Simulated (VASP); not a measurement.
Pt:

```
Pt
1.0
    -1.58422    1.58422    1.58422
     1.58422   -1.58422    1.58422
     1.58422    1.58422   -1.58422
Pt
1
Direct
  0.00000 0.00000 0.00000
```

This isn't the form of Pt at room conditions, which is fcc.

```yaml
Program: VASP 6.6.1
Task: relaxation of cell and atoms
Functional: BLYP
Dispersion: D3(BJ)
Potentials_or_basis: VASP PAW PBE potentials, release 64 (Pt)
Cutoff: 500 eV
k_mesh: 13 × 13 × 13
Occupations: fermi-dirac, width 0.1 eV
Spin: no spin polarisation
```

At the start: pressure -3.8 GPa; volume 15.90 Å³/atom.

Task: How do energy, volume and symmetry change on relaxing?

Result: Over 3 steps the energy falls by 3.1 meV/atom and the volume is 15.65 Å³/atom (-1.6 %); space group Im-3m (No. 229, to 0.1 Å) before and after.

Step by step:
| step | energy change (eV) | largest force (eV/Å) | pressure (GPa) | volume (Å³) |
| --- | --- | --- | --- | --- |
| 1 | 0.0000 | 0.0000 | -3.81 | 15.90 |
| 2 | 0.0161 | 0.0000 | 10.70 | 15.05 |
| 3 | -0.0031 | 0.0000 | -0.05 | 15.65 |

Final structure:
```
CELL_PARAMETERS angstrom
-1.57582 1.57582 1.57582
1.57582 -1.57582 1.57582
1.57582 1.57582 -1.57582
ATOMIC_POSITIONS crystal
Pt 0.00000 0.00000 0.00000
```

Caveat: the dispersion term is far too large for a dense solid, which distorts pressure and volume; the PAW data sets were made with another functional, which shifts forces and pressure a little.

The BLYP+D3(BJ) cell relaxation behind this took 58 s (wall time) on one MPI rank of AMD EPYC 7R13. Launch command: `mpirun -np 1 vasp_std > vasp.out`. The host was shared, so the time is rough.
